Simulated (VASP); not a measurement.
Al: single point with LDA

Al:

```
CELL_PARAMETERS angstrom
2.65919 0.00000 0.00000
-1.32960 2.30293 0.00000
0.00000 0.00000 4.37558
ATOMIC_POSITIONS crystal
Al 0.33333 0.66667 0.25000
Al 0.66667 0.33333 0.75000
```

This isn't the form of Al at room conditions, which is fcc.

| Item | Value |
| --- | --- |
| Program | VASP 6.6.1 |
| Task | single point |
| Functional | LDA |
| Potentials or basis | VASP PAW LDA potentials, release 64 (Al) |
| Cutoff | 500 eV |
| k mesh | 15 × 15 × 8 |
| Occupations | fermi-dirac, width 0.08 eV |
| Spin | no spin polarisation |
| Dipole correction | no |
| Further INCAR settings | ALGO = Normal; EDIFF = 1e-06; NBANDS = 10 |

```
Pressure               : 20.8 GPa
Band gap on the k mesh : zero (bands 3 and 4 overlap by 7.95 eV)
```

Levels at points of the mesh, in eV from the Fermi level:
```tsv
k point	band 1	band 2	band 3	band 4	band 5	band 6	band 7
(0.00, 0.00, 0.00)	-12.65	-5.50	-4.84	12.18	12.18	12.36	12.36
(0.00, 0.00, 0.50)	-10.74	-10.74	3.67	3.67	13.08	13.08	13.08
```

It took 18 s on 1 thread of Intel(R) Xeon(R) Processor (Emerald Rapids), on a shared host, peak memory 0.14 GiB.

Caveat: the cell stands under pressure.
